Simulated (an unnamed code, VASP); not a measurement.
# Al3Si2I in VASP and in the unnamed code

```
CELL_PARAMETERS angstrom
5.16503 0.00000 0.00000
0.00000 3.08259 4.06841
0.00000 -3.08259 4.06841
ATOMIC_POSITIONS crystal
Al 0.00000 0.26856 0.26856
Al 0.50000 0.34703 0.77637
Al 0.50000 0.77637 0.34703
Si 0.00000 0.57604 0.57604
Si 0.50000 0.28871 0.28871
I 0.00000 0.92710 0.92710
```

Alike in both runs: functional PBE; k mesh 3 × 2 × 2; occupations gaussian, width 0.15 eV; no spin polarisation.

The unnamed code relaxed the structure, and its values are those at the end. VASP's run is a single point on that final structure, the one shown.

|  | VASP | unnamed code |
| --- | --- | --- |
| version | VASP 6.6.1 | unnamed code |
| potentials or method | VASP PAW PBE potentials, release 64 (Al, Si, I) | scalar-relativistic, plane waves, PAW |
| plane-wave cutoff (eV) | 500 | 420 |
| valence electrons in the cell | 24 | 34 |

The unnamed code gave:

| Item | Value |
| --- | --- |
| gap on the k mesh at the Fermi level (eV) | none |
| pressure (GPa) | -0.1 |
| rms of the force components (eV/Å) | 0.012 |

Task: Estimate VASP's values.

Result: gap on the k mesh at the Fermi level (eV): none; pressure (GPa): -0.1; rms of the force components (eV/Å): 0.011.

A gap of «none» marks a metal or a gap that the smearing closes. VASP's potentials hold 24 valence electrons a cell and the unnamed code's 34, so a difference there can come from the potentials and not from the codes.

The k mesh is coarse, so the values compare programs but aren't converged. Spin-orbit coupling is off throughout.

How long it took:

|  | VASP | unnamed code |
| --- | --- | --- |
| wall time | not given | 24 s |
| run on | 1 core | 1 thread |
| processor | Intel Xeon 8259CL | Arm Neoverse V2 |
| launch command | `mpirun -np 1 vasp_std > vasp.out` | `dft run input.yaml --threads 1 --pin off --max-ram 2560MiB --backend cpu --events-out ev --progress --plain --runs-dir out` |

Each run was timed once on a host shared with other jobs, which can slow it. The unnamed code's time covers its whole relaxation, of 12 steps. The unnamed code was a development build. These times show the scale of the cost.
